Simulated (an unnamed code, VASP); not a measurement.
## One calculation of TiB3, two programs

```xyz
4
Lattice="-1.5226 1.5226 3.6119 1.5226 -1.5226 3.6119 1.5226 1.5226 -3.6119" Properties=species:S:1:pos:R:3 pbc="T T T"
Ti    0.0000    0.0000    0.0000
B     0.0000    0.0000    3.6119
B     0.0000    1.5226    1.8059
B     1.5226    0.0000    1.8059
```

Alike in both runs: task relaxation of cell and atoms; functional PBE; k mesh 20 × 20 × 20; occupations gaussian, width 0.1 eV; no spin polarisation.

|  | VASP | unnamed code |
| --- | --- | --- |
| version | VASP 6.6.1 | unnamed code |
| potentials or method | VASP PAW PBE potentials, release 64 (Ti_sv, B) | scalar-relativistic, plane waves, PAW |
| plane-wave cutoff (eV) | 600 | 420 |
| valence electrons in the cell | 21 | 21 |

|  | VASP | unnamed code | unnamed code less VASP |
| --- | --- | --- | --- |
| gap on the k mesh at the Fermi level, each at its own relaxed structure (eV) | none | none | - |
| relaxed volume (Å³/atom) | 8.37 | 8.37 | 0.000 |
| relaxed length of the cell vector where the two differ most in proportion (Å) | 4.213 | 4.213 | 0.0000 |

A gap of «none» marks a metal or a gap that the smearing closes.

Time and hardware:

|  | VASP | unnamed code |
| --- | --- | --- |
| wall time | not given | 40 s |
| run on | 1 core | 1 thread |
| processor | Intel Xeon 8259CL | Intel Xeon 6975P-C (Granite Rapids) |
| launch command | `mpirun -np 1 vasp_std > vasp.out` | `dft run input.yaml --threads 1 --pin off --max-ram 2560MiB --backend cpu --events-out ev --progress --plain --runs-dir out` |

Each run was timed once on a shared host, so it is rough. The unnamed code's time covers its whole relaxation, of 4 steps. The unnamed code was a development build. These times show the scale of the cost.
